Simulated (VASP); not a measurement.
# Ga16N16O (a cell with a defect) in VASP: further runs, part 2 of 2

VASP 6.6.1.

## (3) Single point, PBE

The input, INCAR:

```
ALGO     = Normal         # electronic algorithm
EDIFF    = 1E-6           # SCF threshold, eV
ENCUT    = 520            # plane-wave cutoff, eV
GGA      = PE             # functional
GGA_COMPAT= F            
ISIF     = 2              # what is computed and relaxed
ISMEAR   = -1             # smearing method
ISYM     = -1           
LASPH    = T              # aspherical terms in the spheres
LCHARG   = T              # write CHGCAR
LELF     = T              # ELF
LREAL    = Auto         
LVHAR    = T            
LWAVE    = F              # write WAVECAR
NBANDS   = 169            # bands
NELM     = 120            # most SCF steps
PREC     = Accurate       # precision mode
SIGMA    = 0.01           # smearing width, eV
```

The input, KPOINTS:

```
explicit points
1
Reciprocal
  0.25000000   0.25000000   0.25000000 1
```

The input, POSCAR:

```
Ga16N16O
1.0
    6.4372426900      0.0000000000      0.0000000000
   -3.2186213500      5.5748157000      0.0000000000
    0.0000000000      0.0000000000     10.4870679900
Ga N O
16 16 1
Direct
    0.3318587089      0.1633124840      0.2532341740
    0.1682050992      0.3407350309      0.4917102669
    0.3243233687      0.1721762748      0.7522659343
    0.1752302001      0.3425480057      1.0114651693
    0.3273676195      0.6687738574      0.2539691745
    0.1595271641      0.8372768269      0.5047906627
    0.3252610217      0.6654514157      0.7495673726
    0.1609671703      0.8382361412      1.0004726784
    0.8320008130      0.1659077268      0.2508137644
    0.6575639642      0.3391877152      0.4977828889
    0.8278584537      0.1702411436      0.7069576556
    0.6582656136      0.3427223612      1.0074825499
    0.8327880002      0.6655263958      0.2538160335
    0.6552261112      0.8296864415      0.4942505384
    0.8254713530      0.6738296299      0.7517702763
    0.6496304131      0.8198586726      1.0130017284
    0.3272535465      0.1650528106      0.4391488645
    0.1711103318      0.3364371310      0.1995072409
    0.3343910433      0.1727364727      0.9424362471
    0.1748210449      0.3441369371      0.6753746621
    0.3237345852      0.6735250459      0.4386473898
    0.1624877446      0.8334549965      0.1889130500
    0.3256721310      0.6671904867      0.9410950715
    0.1600203003      0.8373636459      0.6930524344
    0.8269353303      0.1696500926      0.4408939662
    0.6631928393      0.3338955223      0.1950614797
    0.8196677987      0.1624231273      0.9911389923
    0.6573820820      0.3410236503      0.6872166755
    0.8306805635      0.6705956217      0.4401137672
    0.6596507660      0.8263112626      0.1995038081
    0.8256982723      0.6697451900      0.9415935903
    0.6518797683      0.8258629967      0.6800616728
   -0.0736503163      0.1599498617     -0.1324269092
```

Potentials or basis: VASP PAW PBE potentials, release 64 (Ga_d, N, O).

Launch:

```console
$ cat potpaw_PBE.64/Ga_d/POTCAR potpaw_PBE.64/N/POTCAR potpaw_PBE.64/O/POTCAR > POTCAR
$ mpirun -np 1 vasp_std > vasp.out
```

Wall time 3.2 min (1 thread of Intel Xeon Platinum 8488C (Sapphire Rapids), shared host); peak memory 0.44 GiB.

It converged, with:

| Item | Value |
| --- | --- |
| Free energy | -201.2516 eV |
| Pressure | 4.4 GPa |
| Largest force | 0.162 eV/Å |
| Band gap on the k mesh | 3.73 eV |

Forces in eV/Å, atoms in the order of the input:
```
Ga   0.001  0.001  0.003
Ga   0.006  0.003  0.010
Ga  -0.009 -0.001  0.001
Ga   0.023  0.019  0.018
Ga   0.005 -0.005  0.006
Ga  -0.001  0.002  0.000
Ga   0.005 -0.005 -0.007
Ga  -0.004  0.006  0.004
Ga  -0.002 -0.003 -0.006
Ga  -0.008  0.006 -0.006
Ga   0.004 -0.006 -0.013
Ga   0.011 -0.010  0.004
Ga  -0.002 -0.006  0.003
Ga   0.001 -0.005  0.003
Ga  -0.004  0.004 -0.002
Ga  -0.006  0.011  0.006
N   -0.002  0.000 -0.001
N    0.004  0.005  0.002
N    0.008  0.003  0.000
N    0.003  0.003 -0.009
N   -0.001  0.000 -0.004
N    0.002 -0.001 -0.001
N    0.002  0.002  0.004
N    0.000 -0.001  0.000
N    0.001  0.001  0.000
N   -0.003  0.003 -0.002
N   -0.093 -0.005  0.132
N    0.005 -0.002  0.004
N   -0.001  0.002  0.000
N    0.000 -0.007 -0.002
N   -0.002 -0.004  0.003
N   -0.001 -0.001 -0.006
O    0.059 -0.008 -0.143
```

Stress tensor (GPa, compression positive):
```
 3.23 -1.49  0.57
-1.49  0.10 -0.42
 0.57 -0.42  9.81
```

Levels at points of the mesh, in eV from the valence-band top:
| k point | band 145 | band 146 | band 147 | band 148 | band 149 | band 150 |
| --- | --- | --- | --- | --- | --- | --- |
| (0.25, 0.25, 0.25) | -0.88 | -0.20 | 0.00 | 3.73 | 4.35 | 4.53 |

## (4) Single point, PBE

The input, INCAR:

```
SYSTEM = Ga16N16O
PREC = Accurate
ENCUT = 520
EDIFF = 1E-6
ISMEAR = -1
SIGMA = 0.01
LREAL = Auto
LASPH = .True.
NELM = 60
ALGO = Normal
ISIF = 2
LWAVE = .False.
LCHARG = .False.
GGA = PE
NBANDS = 169
```

The input, KPOINTS:

```
Automatic mesh
0
Gamma
  1 1 1
  0.25 0.25 0.25
```

The input, POSCAR:

```
Ga16N16O
1.0
    6.4372426901      0.0000000029      0.0000000000
   -3.2186213475      5.5748156985      0.0000000000
    0.0000000000      0.0000000000     10.4870679900
Ga N O
16 16 1
Direct
    0.3355286646      0.1828111728      0.2581661836
    0.1562661993      0.3393211011      0.4999754651
    0.3334211777      0.1757789738      0.7384370392
    0.1650813273      0.3321090623      0.9989740620
    0.3355609380      0.6658490735      0.2542502148
    0.1586637395      0.8393355621      0.4975333865
    0.3319763394      0.6652024784      0.7445182983
    0.1631182029      0.8357328261      0.9536964401
    0.8311921736      0.1684149745      0.2472002268
    0.6615853522      0.3347073927      0.5007045030
    0.8300232019      0.1672441547      0.7515513025
    0.6583869535      0.3331125957      0.9962627613
    0.8127834095      0.6570910424      0.2597682736
    0.6583966770      0.8402785424      0.5005480161
    0.8223894566      0.6629221824      0.7409597936
    0.6666747115      0.8331787081      0.9985295993
    0.3292954371      0.1784934201      0.4462118081
    0.1656568531      0.3420082213      0.1891482508
    0.3370230979      0.1825932765      0.9220772851
    0.1578086152      0.3348633528      0.6858931478
    0.3267748843      0.6706477095      0.4417790415
    0.1554187193      0.8273403964      0.2378647085
    0.3338930438      0.6651715055      0.9339585935
    0.1623621561      0.8345073538      0.6876095628
    0.8263851707      0.1699796156      0.4356353435
    0.6601367600      0.3332219194      0.1878131255
    0.8302172969      0.1677291492      0.9398086311
    0.6662265623      0.3313722270      0.6853867108
    0.8190542342      0.6670104365      0.4462692061
    0.6625994754      0.8331595406      0.1883717404
    0.8186968068      0.6596691050      0.9267229779
    0.6633761523      0.8384086511      0.6868334905
    0.1521756804     -0.0661203523      0.1143300870
```

Launch:

```console
$ cat potpaw_PBE.64/Ga_d/POTCAR potpaw_PBE.64/N/POTCAR potpaw_PBE.64/O/POTCAR > POTCAR
$ mpirun -np 1 vasp_std > vasp.out
```

It took 26 min on 1 thread of Intel Xeon Platinum 8488C (Sapphire Rapids), shared host; peak memory 0.58 GiB.

The run converged. Its results:

| Property | Result |
| --- | --- |
| Free energy | -201.2267 eV |
| Pressure | 4.4 GPa |
| Largest force | 0.298 eV/Å |
| Band gap on the k mesh | 3.61 eV |

Forces on the atoms (eV/Å):
```
Ga  -0.092  0.086  0.008
Ga   0.055 -0.041  0.012
Ga  -0.056  0.037  0.003
Ga   0.065 -0.035 -0.004
Ga  -0.033  0.025 -0.005
Ga   0.039 -0.019 -0.002
Ga  -0.028  0.029  0.027
Ga   0.076 -0.044  0.004
Ga  -0.029  0.048 -0.003
Ga   0.053 -0.015  0.005
Ga  -0.053  0.029  0.018
Ga   0.033 -0.040 -0.010
Ga  -0.031  0.038  0.046
Ga   0.060 -0.030  0.010
Ga  -0.057  0.032 -0.033
Ga   0.049 -0.017 -0.021
N   -0.018 -0.027 -0.024
N   -0.014  0.005  0.065
N   -0.031 -0.026  0.028
N   -0.019  0.020 -0.020
N    0.010  0.023 -0.009
N   -0.169 -0.179  0.143
N    0.022 -0.038 -0.099
N   -0.009  0.001  0.016
N    0.003 -0.008  0.011
N   -0.013  0.000 -0.083
N   -0.009 -0.012 -0.032
N    0.026  0.001  0.001
N   -0.012  0.019 -0.016
N    0.015 -0.032  0.041
N    0.014  0.046  0.123
N   -0.024 -0.006  0.002
O    0.177  0.131 -0.201
```

Stress tensor (GPa, compression positive):
```
 0.90  0.06 -0.74
 0.06  2.47  0.28
-0.74  0.28  9.83
```

Levels at points of the mesh, in eV from the valence-band top:
| k point | band 143 | band 144 | band 145 | band 146 | band 147 | band 148 | band 149 | band 150 | band 151 | band 152 |
| --- | --- | --- | --- | --- | --- | --- | --- | --- | --- | --- |
| (0.25, 0.25, 0.25) | -1.30 | -1.07 | -0.97 | -0.30 | -0.09 | 3.65 | 4.27 | 4.44 | 4.63 | 4.77 |

Caveat: the k points lie up to 0.56 Å⁻¹ apart.

## (5) Summary

| cell | gap on the mesh (eV) | pressure (GPa) | largest force (eV/Å) |
| --- | --- | --- | --- |
| as given, atomic positions A | 3.38 | 4.5 | 0.16 |
| as given, atomic positions B | 3.73 | 4.4 | 0.16 |
| as given, atomic positions C | 3.61 | 4.4 | 0.30 |

Alike in all rows: task single point; level PBE; potentials or basis VASP PAW PBE potentials, release 64 (Ga_d, N, O); no spin polarisation; k mesh 1 × 1 × 1, shifted; cutoff (eV) 520; smearing fermi-dirac 0.01 eV.

Caveats: some runs use coarse meshes.

Absolute energies hang on the potentials; compare differences alone.
